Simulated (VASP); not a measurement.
MoC2:

```
Mo C
1.0
     3.68980    0.00000    0.00000
    -1.84490    3.19546    0.00000
     0.00000    0.00000    2.97661
Mo C
1 2
Direct
  0.00000 0.00000 0.50000
  0.33333 0.66667 0.50000
  0.66667 0.33333 0.50000
```

The cell was generated, and may not be a known phase.

| Property | Result |
| --- | --- |
| Program | VASP 6.6.1 |
| Task | relaxation of cell and atoms |
| Functional | PBE |
| Potentials or basis | VASP PAW PBE potentials, release 64 (Mo_sv, C) |
| Cutoff | 600 eV |
| k mesh | 6 × 6 × 6 |
| Occupations | gaussian, width 0.1 eV |
| Spin | no spin polarisation |

At the start: pressure -1.3 GPa; volume 11.70 Å³/atom.

Where does the relaxation end?

Over 5 steps the energy falls by 2.1 meV/atom and the volume is 11.48 Å³/atom (-1.9 %); space group P6/mmm (No. 191, to 0.1 Å) before and after.

Step by step:
```tsv
step	energy change (eV)	largest force (eV/Å)	pressure (GPa)	volume (Å³)
1	0.0000	0.0000	-1.33	35.10
2	-0.0050	0.0000	0.17	34.60
3	-0.0055	0.0000	0.80	34.41
4	-0.0048	0.0000	-1.31	34.50
5	-0.0063	0.0000	-0.10	34.45
```

Final structure:
```yaml
crystal:
  lattice:
    - [3.68860, 0.00000, 0.00000]
    - [-1.84430, 3.19442, 0.00000]
    - [0.00000, 0.00000, 2.92332]
  atoms:
    - { symbol: Mo, position: [0.00000, 0.00000, 0.50000] }
    - { symbol: C, position: [0.33333, 0.66667, 0.50000] }
    - { symbol: C, position: [0.66667, 0.33333, 0.50000] }
```

Run time: the PBE cell relaxation behind this (3 atoms in its input) took 60 s on one MPI rank of Intel Xeon (Emerald Rapids). The command was `mpirun -np 1 vasp_std > vasp.out`. The host was shared with other jobs, which can slow a run.
